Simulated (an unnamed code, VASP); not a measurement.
Two plane-wave programs on Ga

The input INCAR:

```
SYSTEM = Ga
  ALGO = Normal
  EDIFF = 1E-8
  ENCUT = 520
  GGA = PS
  ISIF = 2
  ISMEAR = -1
  LASPH = .TRUE.
  LCHARG = .FALSE.
  LEFG = .TRUE.
  LREAL = .FALSE.
  LWAVE = .FALSE.
  NBANDS = 20
  NELM = 80
  PREC = Accurate
  SIGMA = 0.03
```

File KPOINTS:

```
k-points
0
G
  14 14 11
  0 0 0
```

The input POSCAR:

```
Ga
1.0
    1.3830000000     -4.0265000000      0.0000000000
    1.3830000000      4.0265000000      0.0000000000
   -0.1174500000      0.0000000000      3.3299300000
Ga
2
Direct
    0.8690000000      0.1310000000      0.2500000000
    0.1310000000      0.8690000000      0.7500000000
```

Input for the unnamed code:

```yaml
crystal:
  lattice:
    - [1.383, -4.0265, 0.0]
    - [1.383, 4.0265, 0.0]
    - [-0.11745, 0.0, 3.32993]
  atoms:
    - { symbol: Ga, position: [0.869, 0.131, 0.25] }
    - { symbol: Ga, position: [0.131, 0.869, 0.75] }
kpoints:
  mp_grid: { grid: [14, 14, 11] }
  band_path:
    path:
      - [0.0, 0.0, 0.0]
      - [-0.5, 0.5, 0.0]
      - [-0.5, 0.5, 0.5]
      - [0.0, 0.0, 0.5]
      - [0.0, 0.0, 0.0]
      - [-0.5, 0.0, 0.5]
      - [0.0, 0.0, 0.0]
      - [-0.5, 0.0, 0.0]
    npoints: 5
scf:
  occupations: { method: fermi_dirac, width: 0.03 }
hamiltonian:
  xc: pbesol
  pseudopotentials: { kind: paw }
output:
  forces: true
  stress: true
  eigenvalues: true
  efg: { contact_densities: true }
```

Alike in both runs: task electric field gradients; functional PBEsol; k mesh 14 × 14 × 11; occupations fermi-dirac, width 0.03 eV; no spin polarisation.

|  | VASP | unnamed code |
| --- | --- | --- |
| version | VASP 6.6.1 | unnamed code |
| potentials or method | VASP PAW PBE potentials, release 64 (Ga_d) | PAW with the unnamed code's default frozen-core files, scalar-relativistic |
| plane-wave cutoff (eV) | 520 | 420 |
| valence electrons in the cell | 26 | 26 |

|  | VASP | unnamed code | unnamed code less VASP |
| --- | --- | --- | --- |
| pressure (GPa) | -1.8 | -1.9 | -0.07 |
| traceless stress, the component that is largest in VASP (GPa) | -0.10 | -0.10 | 0.000 |
| rms of the force components (eV/Å) | 0.106 | 0.106 | +0.0004 |
| size of Vzz on the site where it differs most (V/Å²) | 24.6 | 26.1 | +1.42 |

VASP's potentials were made for PBE, not for PBEsol. Atom by atom the forces differ by 0.000 eV/Å (rms over components). With one functional, cell and mesh, what is left measures potentials, basis and numerics.
